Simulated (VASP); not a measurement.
Input of a VASP 6.6.1 run:

The input INCAR:

```
PREC = Accurate
ENCUT = 600
EDIFF = 1E-6
ISMEAR = 0
SIGMA = 0.016
LREAL = F
LASPH = T
NELM = 120
ALGO = Normal
ISIF = 2
LWAVE = F
LCHARG = F
GGA = PE
NBANDS = 15
GGA_COMPAT = F
```

File KPOINTS:

```
regular mesh
0
Gamma
  8 8 8
```

The input POSCAR:

```
BaO
1.0
    0.0000000000      2.7500000000      2.7500000000
    2.7500000000      0.0000000000      2.7500000000
    2.7500000000      2.7500000000      0.0000000000
Ba O
1 1
Direct
    0.0000000000      0.0000000000      0.0000000000
    0.5000000000      0.5000000000      0.5000000000
```

Potentials or basis: VASP PAW PBE potentials, release 64 (Ba_sv, O).

Launch:

```sh
$ cat potpaw_PBE.64/Ba_sv/POTCAR potpaw_PBE.64/O/POTCAR > POTCAR
$ mpirun -np 1 vasp_std > vasp.out
```

Predict the pressure.

4.8 GPa.

What does it give for the band gap on the k mesh?

1.90 eV, direct.

Caveat: spin-orbit coupling is left out, which moves the levels of the heavy elements. A k mesh can miss the band edges.

The PBE single point behind this (2 atoms in its input) took 17 s (wall time) on one MPI rank of Intel Xeon Platinum 8488C (Sapphire Rapids). The host was shared, so the time is rough.
